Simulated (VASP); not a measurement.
Crystal: Al2NF3.

```
Al N F
1.0
     3.95198    0.00000    0.00000
    -1.97599    3.42251    0.00000
     0.00000    0.00000    6.29563
Al N F
2 1 3
Direct
  0.33333 0.66667 0.25219
  0.66667 0.33333 0.74781
  0.00000 0.00000 0.00000
  0.33333 0.66667 0.64400
  0.66667 0.33333 0.35600
  0.00000 0.00000 0.50000
```

The cell was generated, and may not be a known phase.

* Program: VASP 6.6.1
* Task: relaxation of cell and atoms
* Functional: PBE
* Potentials or basis: VASP PAW PBE potentials, release 64 (Al, N, F)
* Cutoff: 600 eV
* k mesh: 6 × 6 × 4
* Occupations: gaussian, width 0.1 eV
* Spin: no spin polarisation

At the start: pressure -26.0 GPa; volume 14.19 Å³/atom.

Task: How do energy, volume and symmetry change on relaxing?

Result: Over 21 steps the energy falls by 1103.2 meV/atom and the volume is 9.23 Å³/atom (-34.9 %); space group P-3m1 (No. 164, to 0.1 Å) before and after.

Step by step:
```csv
step,energy change (eV),largest force (eV/Å),pressure (GPa),volume (Å³)
1,0.0000,0.4629,-26.01,85.15
2,-3.5979,2.1378,-12.61,59.80
3,-3.8202,2.9212,-2.21,54.99
4,-4.3979,1.3642,6.11,50.89
5,-4.4021,1.4323,7.49,50.46
6,-4.8681,1.3397,1.58,51.91
7,-5.3290,2.9306,-4.64,56.21
8,-5.3880,2.2297,-4.35,55.12
9,-5.6426,2.1315,-3.80,55.41
10,-6.0673,1.7674,0.05,56.07
11,-6.0767,1.6161,1.99,56.21
12,-6.2799,1.2646,0.25,56.50
13,-6.5183,0.9540,-3.08,57.16
14,-6.5212,0.9178,-3.44,57.24
15,-6.5858,0.5309,-2.29,56.53
16,-6.6143,0.0510,-0.68,55.65
17,-6.6144,0.0355,-0.72,55.69
18,-6.6166,0.0550,-0.22,55.50
19,-6.6177,0.0814,0.43,55.26
20,-6.6188,0.0545,0.03,55.32
21,-6.6192,0.0251,-0.38,55.40
```

Final structure:
```
Al N F
1.0
     3.07918    0.00000    0.00000
    -1.53959    2.66665    0.00000
     0.00000    0.00000    6.74655
Al N F
2 1 3
Direct
  0.33333 0.66667 0.17533
  0.66667 0.33333 0.82467
  0.00000 0.00000 0.00000
  0.33333 0.66667 0.72768
  0.66667 0.33333 0.27232
  0.00000 0.00000 0.50000
```

Caveat: the volume moved by over 15 % at a fixed basis, so the end points are rough.

Time and hardware: the PBE cell relaxation behind this (6 atoms in its input) took 3.8 min on one MPI rank of Intel Xeon 6975P-C (Granite Rapids). The command was `mpirun -np 1 vasp_std > vasp.out`. The host was shared, so the time is rough.
